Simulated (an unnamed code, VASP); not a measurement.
# ScB2Sb3 in VASP and in the unnamed code

```
CELL_PARAMETERS angstrom
0.00000 3.73940 0.00000
-4.98888 0.00000 -0.98941
-2.63765 0.00000 12.60646
ATOMIC_POSITIONS crystal
Sc 0.00000 0.58318 0.20617
Sc 0.00000 0.58286 0.70608
B 0.00000 0.08983 0.15653
B 0.00000 0.08925 0.65649
B 0.00000 0.52817 0.39973
B 0.00000 0.52835 0.89966
Sb 0.00000 0.10037 0.98119
Sb 0.00000 0.10019 0.48113
Sb 0.50000 0.08291 0.25267
Sb 0.50000 0.08277 0.75261
Sb 0.50000 0.61614 0.00383
Sb 0.50000 0.61598 0.50390
```

Change from the starting cell: the structure that the rattled cell fell into.

Alike in both runs: functional PBE; k mesh 6 × 4 × 2; occupations gaussian, width 0.1 eV; no spin polarisation.

The unnamed code relaxed the structure, and its values are those at the end. VASP's run is a single point on that final structure, the one shown.

```csv
,VASP,unnamed code
version,VASP 6.6.1,unnamed code
potentials or method,"VASP PAW PBE potentials, release 64 (Sc_sv, B, Sb)","scalar-relativistic, plane waves, PAW"
plane-wave cutoff (eV),520,420
valence electrons in the cell,64,124
```

The unnamed code gave:

```
gap on the k mesh at the Fermi level (eV) : none
pressure (GPa)                            : 0.0
rms of the force components (eV/Å)        : 0.009
```

Question: Estimate VASP's values.

Answer: gap on the k mesh at the Fermi level (eV): none; pressure (GPa): 0.2; rms of the force components (eV/Å): 0.021.

A gap of «none» marks a metal or a gap that the smearing closes. VASP's potentials hold 64 valence electrons a cell and the unnamed code's 124, so a difference there can come from the potentials and not from the codes.

Neither program's run includes spin-orbit coupling.

Cost of the runs:

- unnamed code: 155 s of wall time on 1 thread of an Intel Xeon at 2.7 GHz, started by `dft run input.yaml --threads 1 --pin off --max-ram 2560MiB --backend cpu --events-out ev --progress --plain --runs-dir out`.

Each time is that of a single run on a host shared with other jobs, which can slow it. The unnamed code's time covers its whole relaxation, of 4 steps. The unnamed code was a development build.
